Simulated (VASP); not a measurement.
# Te (C2/c) in VASP: a series of runs

Te is run at these levels: BLYP; tasks: single point.

Everything below comes from runs of VASP 6.6.1. Logs are shortened: lines on timing, memory, paths and dates and some standing lists are left out, and cuts for length are marked.

**1. The cell of the first run**

The structure is monoclinic, space group C2/c (No. 15). The conventional cell has a = 3.228 Å, b = 15.694 Å, c = 5.387 Å, α = 90.00°, β = 90.58°, γ = 90.00°. Within 3.9 Å of Te (site symmetry 2) lie 4 Te at 2.94 to 3.23 Å.

**2. Single point, BLYP (68.23 Å³/atom)**

The input, INCAR:

```
SYSTEM = Te
AGGAC    = 1.0          
AGGAX    = 1.0          
ALDAC    = 0.0          
ALDAX    = 1.0          
ALGO     = Normal         ! electronic algorithm
EDIFF    = 1E-6           ! SCF threshold, eV
ENCUT    = 520            ! plane-wave cutoff, eV
GGA      = B5             ! functional
ISIF     = 2              ! what is computed and relaxed
ISMEAR   = -1             ! smearing method
LASPH    = .TRUE.         ! aspherical terms in the spheres
LCHARG   = .TRUE.         ! write CHGCAR
LELF     = .TRUE.         ! ELF
LREAL    = .FALSE.        ! projectors in reciprocal space
LVHAR    = .TRUE.       
LWAVE    = .FALSE.        ! write WAVECAR
NBANDS   = 13             ! bands
NELM     = 100            ! most SCF steps
PREC     = Accurate       ! precision mode
SIGMA    = 0.1            ! smearing width, eV
```

The input, KPOINTS:

```
k-points
0
G
  13 13 7
  0 0 0
```

The input, POSCAR:

```
Te
1.0
   -5.7448704658      5.3527574312      1.5901598958
    5.3527574312     -5.7448704658      1.5901598958
    4.1510820375      4.1510820375     -2.3083156367
Te
2
Direct
    0.0871075796      0.9128924204      0.0000000000
    0.6628924204      0.3371075796      0.5000000000
```

Potentials or basis: VASP PAW PBE potentials, release 64 (Te).

The run is started by

```bash
$ cat potpaw_PBE.64/Te/POTCAR > POTCAR
$ mpirun -np 1 vasp_std > vasp.out
```

OUTCAR:

```text
SYSTEM = Te
   EDIFF = 1E-6
   ENCUT = 520
   GGA = B5
   ISIF = 2
   ISMEAR = -1
   LASPH = .TRUE.
   LREAL = .FALSE.
   NELM = 100
   PREC = Accurate

 ion  position               nearest neighbor table
   1  0.087  0.913  0.000-   2 2.94   2 2.94
   2  0.663  0.337  0.500-   1 2.94   1 2.94

  Warning from LATTYP: Got some problem with cell dimensions!
  Tried to take original basis but could not verify dimensions!
  LATTYP: Found a base centered monoclinic cell.
 ALAT       =     3.2283028422
 B/A-ratio  =     4.8615066955
 C/A-ratio  =     1.6686877889
 COS(beta)  =    -0.0100413885

  Lattice vectors:

 A1 = (  -5.7448704658,   5.3527574312,   1.5901598958)
 A2 = (   5.3527574312,  -5.7448704658,   1.5901598958)
 A3 = (   3.7589690029,   3.7589690029,   0.8720041549)

Analysis of symmetry for initial positions (statically):
=====================================================================
 Subroutine PRICEL returns:
 Original cell was already a primitive cell.

 Routine SETGRP: Setting up the symmetry group for a
 base centered monoclinic supercell.

 Subroutine GETGRP returns: Found  4 space group operations
 (whereof  2 operations were pure point group operations)
 out of a pool of  4 trial point group operations.

The static configuration has the point symmetry C_2 .
 The point group associated with its full space group is C_2h.

Analysis of symmetry for dynamics (positions and initial velocities):
=====================================================================
 Subroutine PRICEL returns:
 Original cell was already a primitive cell.

 Routine SETGRP: Setting up the symmetry group for a
 base centered monoclinic supercell.

 Subroutine GETGRP returns: Found  4 space group operations
 (whereof  2 operations were pure point group operations)
 out of a pool of  4 trial point group operations.

The dynamic configuration has the point symmetry C_2 .
 The point group associated with its full space group is C_2h.

 Subroutine INISYM returns: Found  4 space group operations
 (whereof  2 operations are pure point group operations),
 and found     1 'primitive' translations

----------------------------------------------------------------------------------------

                                     Primitive cell

  volume of cell :     136.4636

  direct lattice vectors                    reciprocal lattice vectors
    -5.744870466  5.352757431  1.590159896     0.048804876  0.138914223  0.337578349
     5.352757431 -5.744870466  1.590159896     0.138914223  0.048804876  0.337578349
     4.151082038  4.151082038 -2.308315637     0.129316537  0.129316537  0.031887799

  length of vectors
     8.011501562  8.011501562  6.308033389     0.368290944  0.368290944  0.185640419

  position of ions in fractional coordinates (direct lattice)
     0.087107580  0.912892420  0.000000000
     0.662892420  0.337107580  0.500000000

  ion indices of the primitive-cell ions
   primitive index   ion index
                 1           1
                 2           2

----------------------------------------------------------------------------------------

 KPOINTS: k-points

Automatic generation of k-mesh.
 Grid dimensions read from file:
 generate k-points for:   13   13    7

 Generating k-lattice:

  Cartesian coordinates                     Fractional coordinates (reciprocal lattice)
     0.003754221  0.010685709  0.025967565     0.076923077  0.000000000 -0.000000000
     0.010685709  0.003754221  0.025967565     0.000000000  0.076923077 -0.000000000
     0.018473791  0.018473791  0.004555400    -0.000000000 -0.000000000  0.142857143

  Length of vectors
     0.028330073  0.028330073  0.026520060

  Shift w.r.t. Gamma in fractional coordinates (k-lattice)
     0.000000000  0.000000000  0.000000000

 Subroutine IBZKPT returns following result:
 ===========================================

 Found    322 irreducible k-points:

 Following reciprocal coordinates:
            Coordinates               Weight
  0.000000  0.000000  0.000000      1.000000
  0.076923 -0.000000  0.000000      4.000000
  0.153846 -0.000000 -0.000000      4.000000
  0.230769 -0.000000  0.000000      4.000000
  0.307692 -0.000000 -0.000000      4.000000
  0.384615 -0.000000  0.000000      4.000000
[... 16 lines left out ...]
  0.384615  0.153846  0.000000      4.000000
  0.461538  0.153846 -0.000000      4.000000
 [... further k-points ...]
   k-points           NKPTS =    322   k-points in BZ     NKDIM =    322   number of bands    NBANDS=     13
   number of dos      NEDOS =    301   number of ions     NIONS =      2
   total plane-waves  NPLWV = 172800
   dimension x,y,z NGX =    60 NGY =   60 NGZ =   48
   dimension x,y,z NGXF=   120 NGYF=  120 NGZF=   96
   ions per type =               2
   NGX,Y,Z   is equivalent  to a cutoff of  12.45, 12.45, 12.65 a.u.
   NGXF,Y,Z  is equivalent  to a cutoff of  24.90, 24.90, 25.30 a.u.
 SYSTEM =  Te
   PREC   = accura    normal or accurate (medium, high low for compatibility)
   ISTART =      0    job   : 0-new  1-cont  2-samecut
   ICHARG =      2    charge: 1-file 2-atom 10-const
   ISPIN  =      1    spin polarized calculation?
   LNONCOLLINEAR =      F non collinear calculations
   LSORBIT =      F    spin-orbit coupling
   LASPH  =      T    aspherical Exc in radial PAW
   ENCUT  =  520.0 eV  38.22 Ry    6.18 a.u.  14.90 14.90 11.73*2*pi/ulx,y,z
   NELM   =    100;   NELMIN=  2; NELMDL= -5     # of ELM steps
   EDIFF  = 0.1E-05   stopping-criterion for ELM
   LREAL  =      F    real-space projection
   EDIFFG = 0.1E-04   stopping-criterion for IOM
   NSW    =      0    number of steps for IOM
   IBRION =     -1    ionic relax: 0-MD 1-quasi-New 2-CG
   NFREE  =      0    steps in history (QN), initial steepest desc. (CG)
   ISIF   =      2    stress and relaxation
   ISYM   =      2    0-nonsym 1-usesym 2-fastsym
   POTIM  = 0.5000    time-step for ionic-motion
   TEBEG  =    0.0;   TEEND  =   0.0 temperature during run
   PSTRESS=    0.0 pullay stress
   NELECT =      12.0000    total number of electrons
   NUPDOWN=      -1.0000    fix difference up-down
   EMIN   =  10.00;   EMAX   =-10.00  energy-range for DOS
   EFERMI =   0.00;   METHOD = LEGACY
   ISMEAR =    -1;   SIGMA  =   0.10  broadening in eV -4-tet -1-fermi 0-gaus
   EFERMI_NEDOS =   21; number of points for ismear=-14 and -15
   IALGO  =     38    algorithm
   IMIX   =      4    mixing-type and parameters
     AMIX     =   0.40;   BMIX     =  1.00
     AMIX_MAG =   1.60;   BMIX_MAG =  1.00
  volume/ion in A,a.u.               =      68.23       460.45
  Fermi-wavevector in a.u.,A,eV,Ry     =   0.727997  1.375715  7.210812  0.529980
  Thomas-Fermi vector in A             =   1.819360
   LORBIT       =      0    0 simple, 1 ext, 2 COOP (PROOUT), +10 PAW based schemes
   GGA     = B5    functional components
   LHFCALC =     F    Hartree Fock is set to
   AEXX    =    0.0000 exact exchange contribution
   IVDW    =     0    specifies the selected vdW correction
   LEPSILON=     F    determine dielectric tensor
   LRPA    =     F    only Hartree local field effects (RPA)
 non-spin polarized calculation
  energy-cutoff  :      520.00
  volume of cell :      136.46
 maximum number of plane-waves:      3712
   NGX = 29   NGY = 29   NGZ = 23

 number of electron      11.9999999 magnetization

 Free energy of the ion-electron system (eV)
  ---------------------------------------------------
  ext. energy  EPLUGINS =         0.00000000
  ---------------------------------------------------
  free energy    TOTEN  =        -5.01247614 eV

  energy without entropy =       -4.97501860  energy(sigma->0) =       -4.99374737

 E-fermi :   0.7427     XC(G=0):  -5.2180

 val. band max:        0.7040097768   @ k =  -0.0769  -0.1538   0.4286
 cond. band min:       0.7452209696   @ k =  -0.3846  -0.4615   0.4286
 fundamental gap:      0.0412111928
 Fermi energy:         0.7426854507

 k-point     1 :       0.0000    0.0000    0.0000
  band No.  band energies     occupation
      1     -12.1332      2.00000
      2      -9.3712      2.00000
      3      -4.2236      2.00000
      4      -1.7242      2.00000
      5      -0.9062      2.00000
      6       2.1128      0.00000
      7       2.3405      0.00000
      8       4.3129      0.00000
      9       4.4312      0.00000
     10       7.3301      0.00000
     11       7.8818      0.00000
     12       8.2296      0.00000
     13       8.2598      0.00000

 k-point     2 :       0.0769   -0.0000    0.0000
  band No.  band energies     occupation
      1     -12.0407      2.00000
      2      -9.3750      2.00000
      3      -4.1049      2.00000
      4      -1.5666      2.00000
      5      -0.9165      2.00000
      6       1.6658      0.00020
      7       2.1740      0.00000
      8       3.7910      0.00000
      9       4.4994      0.00000
     10       7.0823      0.00000
     11       8.0774      0.00000
     12       8.6835      0.00000
     13       8.7984      0.00000

 k-point     3 :       0.1538   -0.0000   -0.0000
  band No.  band energies     occupation
      1     -11.7686      2.00000
      2      -9.3751      2.00000
      3      -3.7685      2.00000
      4      -1.1059      2.00000
      5      -0.9420      2.00000
      6       0.3245      1.96991
      7       2.3416      0.00000
      8       2.3584      0.00000
      9       4.9928      0.00000
     10       6.7542      0.00000
     11       8.0658      0.00000
     12       9.0626      0.00000
     13       9.2454      0.00000

 k-point     4 :       0.2308   -0.0000    0.0000
  band No.  band energies     occupation
      1     -11.3348      2.00000
      2      -9.3507      2.00000
      3      -3.2624      2.00000
      4      -1.1622      2.00000
      5      -0.8487      2.00000
      6      -0.3872      1.99998
      7       0.6740      1.33036
      8       2.6554      0.00000
      9       5.6379      0.00000
     10       6.5396      0.00000
     11       7.6119      0.00000
     12       8.3850      0.00000
     13       8.8025      0.00000

 k-point     5 :       0.3077   -0.0000   -0.0000
  band No.  band energies     occupation
      1     -10.7782      2.00000
      2      -9.2990      2.00000
      3      -2.6516      2.00000
      4      -2.2700      2.00000
      5      -0.9464      2.00000
      6      -0.9194      2.00000
      7       0.5462      1.75420
      8       2.9700      0.00000
      9       6.0647      0.00000
     10       6.3435      0.00000
     11       7.0711      0.00000
     12       7.6941      0.00000
     13       8.5812      0.00000
[... 257 lines left out ...]
 k-point    22 :       0.3077    0.1538    0.0000
  band No.  band energies     occupation
      1      -9.6529      2.00000
      2      -9.3444      2.00000
      3      -3.4449      2.00000
      4      -3.1740      2.00000
      5      -1.4463      2.00000
      6      -1.0972      2.00000
      7       2.3562      0.00000
      8       2.9187      0.00000
      9       5.3142      0.00000
     10       5.6378      0.00000
     11       7.4522      0.00000
     12       7.4980      0.00000
     13       8.7489      0.00000

 k-point    23 :       0.3846    0.1538    0.0000
  band No.  band energies     occupation
      1      -9.6529      2.00000
      2      -9.3443      2.00000
      3      -3.4450      2.00000
      4      -3.1740      2.00000
      5      -1.4481      2.00000
      6      -1.0994      2.00000
      7       2.3582      0.00000
      8       2.9245      0.00000
      9       5.3027      0.00000
     10       5.6206      0.00000
     11       7.7767      0.00000
     12       7.8263      0.00000
     13       8.5257      0.00000

 k-point    24 :       0.4615    0.1538   -0.0000
  band No.  band energies     occupation
      1     -10.1751      2.00000
      2      -9.2628      2.00000
      3      -3.1002      2.00000
      4      -2.3274      2.00000
      5      -1.9641      2.00000
      6      -0.9550      2.00000
      7       1.5071      0.00096
      8       3.1343      0.00000
      9       5.5068      0.00000
     10       6.3979      0.00000
     11       7.3084      0.00000
     12       7.5564      0.00000
     13       8.2693      0.00000

 [... further k-points ...]

------------------------ aborting loop because EDIFF is reached ----------------------------------------

  FORCE on cell =-STRESS in cart. coord.  units (eV):
  Direction    XX          YY          ZZ          XY          YZ          ZX
  --------------------------------------------------------------------------------------
  -------------------------------------------------------------------------------------
  Total        0.6499339      0.6499339      1.0923463      0.4722470      0.0370478      0.0370478
  in kB        7.6306736      7.6306736     12.8249014      5.5445069      0.4349672      0.4349665
  external PRESSURE =       9.3620829 kB  Pullay stress =       0.0000000 kB

 VOLUME and BASIS-vectors are now :
 -----------------------------------------------------------------------------
  energy-cutoff  :      520.00
  volume of cell :      136.46
      direct lattice vectors                 reciprocal lattice vectors
    -5.744870466  5.352757431  1.590159896     0.048804876  0.138914223  0.337578349
     5.352757431 -5.744870466  1.590159896     0.138914223  0.048804876  0.337578349
     4.151082038  4.151082038 -2.308315637     0.129316537  0.129316537  0.031887799

 POSITION                                       TOTAL-FORCE (eV/Angst)
 -----------------------------------------------------------------------------------
      4.38607     -4.77818      1.59016         0.092918     -0.092918      0.000000
      0.07177      3.68720      0.43600        -0.092918      0.092918     -0.000000
 -----------------------------------------------------------------------------------
    total drift:                               -0.000000     -0.000000      0.000000

  FREE ENERGIE OF THE ION-ELECTRON SYSTEM (eV)
  ---------------------------------------------------
  free  energy   TOTEN  =        -5.0124761401 eV

  energy  without entropy=       -4.9750185965  energy(sigma->0) =       -4.99374737
```

Run time: 10 min. Hardware: 1 thread of AMD EPYC 9R45 (Zen 5), shared host; peak memory 0.73 GiB.

What came out:

| Property | Result |
| --- | --- |
| Free energy | -5.0125 eV |
| Pressure | 0.9 GPa |
| Largest force | 0.131 eV/Å |
| Band gap on the k mesh | zero (bands 6 and 7 overlap by 2.48 eV) |

Forces in eV/Å, atoms in the order of the input:
```
Te   0.093 -0.093  0.000
Te  -0.093  0.093  0.000
```

Levels at points of the mesh, in eV from the Fermi level:
```
           k point  band 3  band 4  band 5  band 6  band 7  band 8  band 9  band 10
(0.00, 0.00, 0.00)   -4.97   -2.47   -1.65    1.37    1.60    3.57    3.69     6.59
```

Caveat: the PAW data sets were made with another functional, which shifts forces and pressure a little; spin-orbit coupling is left out, which moves the levels of the heavy elements.

(Continued in part 2 of 2.)

The gap in the log of VASP goes by the Fermi energy; the results here count the filled bands.